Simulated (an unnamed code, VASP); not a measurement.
**AlO4 in VASP and in the unnamed code**

```
Al O
1.0
     3.83997    0.00000    0.00000
     0.00000    3.83997    0.00000
     0.00000    0.00000    3.83997
Al O
1 4
Direct
  0.00000 0.00000 0.00000
  0.25000 0.25000 0.25000
  0.75000 0.75000 0.25000
  0.25000 0.75000 0.75000
  0.75000 0.25000 0.75000
```

Alike in both runs: task relaxation of cell and atoms; functional PBE; k mesh 4 × 4 × 4; occupations gaussian, width 0.1 eV; collinear spin.

```csv
,VASP,unnamed code
version,VASP 6.6.1,unnamed code
potentials or method,"VASP PAW PBE potentials, release 64 (Al, O)","scalar-relativistic, plane waves, PAW"
plane-wave cutoff (eV),600,420
valence electrons in the cell,27,27
```

```csv
,VASP,unnamed code,unnamed code less VASP
"gap on the k mesh at the Fermi level, each at its own relaxed structure (eV)",none,none,-
net moment per atom (μB),1.00,1.00,0.000
size of the moment on the site where the two differ most (μB),0.04,0.01,-0.030
relaxed volume (Å³/atom),12.50,12.41,-0.094
relaxed length of the cell vector where the two differ most in proportion (Å),3.969,3.959,-0.0099
```

Site moments also hang on the region over which each program counts them. A gap of «none» marks a metal or a gap that the smearing closes.

The k mesh is coarse, so the values compare programs but aren't converged.

How long it took:

- unnamed code: 15 s of wall time on 1 thread of an Intel Xeon at 2.7 GHz, started by `dft run input.yaml --threads 1 --pin off --max-ram 2560MiB --backend cpu --events-out ev --progress --plain --runs-dir out`.

Each run was timed once on a host shared with other jobs, which can slow it. The unnamed code's time covers its whole relaxation, of 7 steps. The unnamed code was a development build. These times show the scale of the cost.
